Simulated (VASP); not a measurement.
Set up this calculation in VASP 6.6.1, as the native input.

```yaml
Task: single point
Functional: LDA
Potentials_or_basis: VASP PAW LDA potentials, release 64 (Cr_pv)
Cutoff: 520 eV
k_mesh: 9 × 9 × 24
Occupations: gaussian, width 0.1 eV
Spin: no spin polarisation
Dipole_correction: no
Further_INCAR_settings: ALGO = Fast; EDIFF = 1e-07; NBANDS = 19
```

The structure of Cr lies in POSCAR:

```
Cr
1.0
    3.9621891203      0.0000000000      0.0000000000
    0.0000000000      3.9621889518     -0.0011554563
    0.0000000000      1.9806902388      1.3904779542
Cr
2
Direct
    0.5000000000      0.5000000000      0.0000000000
    0.0000000000      0.0000000000      0.0000000000
```

These files were run (other wordings do the same):

INCAR

```
ALGO     = Fast           # electronic algorithm
EDIFF    = 1E-7           # SCF threshold, eV
ENCUT    = 520            # plane-wave cutoff, eV
ISIF     = 2              # what is computed and relaxed
ISMEAR   = 0              # smearing method
LASPH    = True           # aspherical terms in the spheres
LCHARG   = False          # write CHGCAR
LREAL    = False          # projectors in reciprocal space
LWAVE    = False          # write WAVECAR
NBANDS   = 19             # bands
NELM     = 60             # most SCF steps
PREC     = Accurate       # precision mode
SIGMA    = 0.1            # smearing width, eV
```

KPOINTS

```
k-points
0
Gamma
  9 9 24
```

Potentials or basis: VASP PAW LDA potentials, release 64 (Cr_pv).

Launch:

```bash
$ cat potpaw_LDA.64/Cr_pv/POTCAR > POTCAR
$ mpirun -np 1 vasp_std > vasp.out
```

It gave:

* Pressure: -2.1 GPa
* Band gap on the k mesh: zero (band 12 reaches 12.94 eV, above the bottom of band 13 at 10.86 eV)

Caveat: the run has no spin polarisation.

Wall time 3.6 min on 1 thread of Intel(R) Xeon(R) Platinum 8488C (Sapphire Rapids), with other jobs on the host, peak memory 0.28 GiB.
